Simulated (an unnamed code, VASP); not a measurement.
Two plane-wave programs on CaS

The input INCAR:

```
PREC = Accurate ; ENCUT = 500
EDIFF = 1E-6 ; ISMEAR = 0
SIGMA = 0.2246 ; LREAL = F
LASPH = T ; NELM = 120
ALGO = Normal ; ISIF = 2
LWAVE = F ; LCHARG = F
GGA = PE ; NBANDS = 15
GGA_COMPAT = F
```

The input KPOINTS:

```
Automatic mesh
0
Gamma
  8 8 8
```

Contents of POSCAR:

```
CaS
1.0
    0.0000000000      2.8968160000      2.8968160000
    2.8968160000      0.0000000000      2.8968160000
    2.8968160000      2.8968160000      0.0000000000
Ca S
1 1
Direct
    0.0000000000      0.0000000000      0.0000000000
    0.5000000000      0.5000000000      0.5000000000
```

Input for the unnamed code:

```yaml
crystal:
  lattice:
    - [0.0, 2.896816, 2.896816]
    - [2.896816, 0.0, 2.896816]
    - [2.896816, 2.896816, 0.0]
  atoms:
    - { symbol: Ca, position: [0.0, 0.0, 0.0] }
    - { symbol: S, position: [0.5, 0.5, 0.5] }
  symmetry: { tolerance: 0.0003 }
kpoints:
  mp_grid: { grid: [8, 8, 8], shift: [0, 0, 0] }
  band_path:
    path:
      - [0.0, 0.0, 0.0]
      - [0.5, 0.0, 0.5]
      - [0.625, 0.25, 0.625]
      - [0.375, 0.375, 0.75]
      - [0.0, 0.0, 0.0]
      - [0.5, 0.5, 0.5]
      - [0.5, 0.25, 0.75]
      - [0.5, 0.0, 0.5]
    npoints: 8
magnetization:
  spin_polarized: false
scf:
  occupations: { method: gaussian, width: 0.2246 }
  lower_state_search: "off"
  max_iter: 200
hamiltonian:
  pseudopotentials: { kind: paw }
  xc: pbe
basis:
  ecutwfc: 420
  fft_grid_basis: typed
output:
  forces: true
  stress: true
  eigenvalues: true
  bader: true
  populations: true
  elf: true
  write_potential: true
  volumetric_format: npy
  dos:
    e_range: [-12, 8]
    de: 0.05
    projected: { site_lists: { Ca: [Ca], S: [S] } }
checkpoint:
  read: saved_state
```

Alike in both runs: task single point; functional PBE; k mesh 8 × 8 × 8; occupations gaussian, width 0.2246 eV; no spin polarisation.

```csv
,VASP,unnamed code
version,VASP 6.6.1,unnamed code
potentials or method,"VASP PAW PBE potentials, release 64 (Ca_sv, S), cutoff 500 eV",PAW plane waves
valence electrons in the cell,16,16
```

|  | VASP | unnamed code | unnamed code less VASP |
| --- | --- | --- | --- |
| gap on the k mesh at the Fermi level (eV) | 2.46 | 2.47 | +0.004 |
| pressure (GPa) | -2.1 | -2.2 | -0.12 |

The functional is the same, so the differences come from potentials, cutoffs and numerics.
